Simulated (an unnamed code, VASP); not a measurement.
**One calculation of SiO2, two programs**

File INCAR:

```
SYSTEM = SiO2
PREC = Accurate
ENCUT = 520
EDIFF = 1E-6
ISMEAR = 0
SIGMA = 0.02
LREAL = .False.
LASPH = .True.
NELM = 80
ALGO = Normal
ISIF = 2
LWAVE = .False.
LCHARG = .True.
GGA = PE
LELF = .True.
LVHAR = .True.
NBANDS = 25
```

Contents of KPOINTS:

```
Automatic mesh
0
Gamma
  6 6 8
  0 0 0
```

Contents of POSCAR:

```
SiO2
1.0
    4.1773000000      0.1044325000      0.1044325000
    0.1044325000      4.1773000000      0.1044325000
    0.0666300000      0.0666300000      2.6652000000
Si O
2 4
Direct
    0.0000000000      0.0000000000      0.0000000000
    0.5000000000      0.5000000000      0.5000000000
    0.3059000000      0.3059000000      0.0000000000
    0.1941000000      0.8059000000      0.5000000000
    0.6941000000      0.6941000000      0.0000000000
    0.8059000000      0.1941000000      0.5000000000
```

Input for the unnamed code:

```yaml
crystal:
  lattice:
    - [4.1773, 0.1044325, 0.1044325]
    - [0.1044325, 4.1773, 0.1044325]
    - [0.06663000000000001, 0.06663000000000001, 2.6652]
  atoms:
    - { symbol: Si, position: [0.0, 0.0, 0.0] }
    - { symbol: Si, position: [0.5, 0.5, 0.5] }
    - { symbol: O, position: [0.3059, 0.3059, 0.0] }
    - { symbol: O, position: [0.1941, 0.8059, 0.5] }
    - { symbol: O, position: [0.6941, 0.6941, 0.0] }
    - { symbol: O, position: [0.8059, 0.1941, 0.5] }
basis:
  ecutwfc: 470.0
kpoints:
  mp_grid:
    grid: [6, 6, 8]
hamiltonian:
  xc: pbe
  pseudopotentials:
    kind: paw
scf:
  convergence:
    dr2_threshold: 1.0e-09
  occupations:
    method: gaussian
    width: 0.02
output:
  stress: true
```

Alike in both runs: task single point; functional PBE; k mesh 6 × 6 × 8; occupations gaussian, width 0.02 eV; no spin polarisation.

```csv
,VASP,unnamed code
version,VASP 6.6.1,unnamed code
potentials or method,"VASP PAW PBE potentials, release 64 (Si, O), cutoff 520 eV","plane waves, PAW"
valence electrons in the cell,32,32
```

```csv
,VASP,unnamed code,unnamed code less VASP
pressure (GPa),14.1,13.9,-0.19
"traceless stress, the component that is largest in VASP (GPa)",-15.41,-15.41,-0.003
```

The unnamed code's warnings: stress scf threshold loose.
